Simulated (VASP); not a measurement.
Input of a VASP 6.6.1 run:

Contents of INCAR:

```
PREC     = Accurate       # precision mode
ENCUT    = 520            # plane-wave cutoff, eV
EDIFF    = 1E-8           # SCF threshold, eV
ISMEAR   = -1             # smearing method
SIGMA    = 0.08           # smearing width, eV
LREAL    = F              # projectors in reciprocal space
LASPH    = T              # aspherical terms in the spheres
NELM     = 100            # most SCF steps
ALGO     = Normal         # electronic algorithm
ISIF     = 2              # what is computed and relaxed
LWAVE    = F              # write WAVECAR
LCHARG   = F              # write CHGCAR
GGA      = PE             # functional
LEFG     = T            
NBANDS   = 11             # bands
```

KPOINTS

```
regular mesh
0
Gamma
  16 16 16
```

POSCAR

```
Hf
1.0
   -1.7377007743      1.7377007743      1.7377007743
    1.7377007743     -1.7377007743      1.7377007743
    1.7377007743      1.7377007743     -1.7377007743
Hf
1
Direct
    0.0000000000      0.0000000000      0.0000000000
```

Potentials or basis: VASP PAW PBE potentials, release 64 (Hf_pv).

Command:

```bash
$ cat potpaw_PBE.64/Hf_pv/POTCAR > POTCAR
$ mpirun -np 1 vasp_std > vasp.out
```

(1) Estimate the pressure.

(2) Estimate the band gap on the k mesh.

## Answers

(1) 6.4 GPa.

(2) zero (band 5 reaches 6.59 eV, above the bottom of band 6 at 4.22 eV).

Caveat: without QUAD_EFG the Cq values of the log hold for a quadrupole moment of 1 mb, not for the nuclei; spin-orbit coupling is left out, which moves the levels of the heavy elements.

The VASP run behind this took 19 s of wall time on one MPI rank of Intel Xeon 6975P-C. The host was shared with other jobs, which can slow a run.
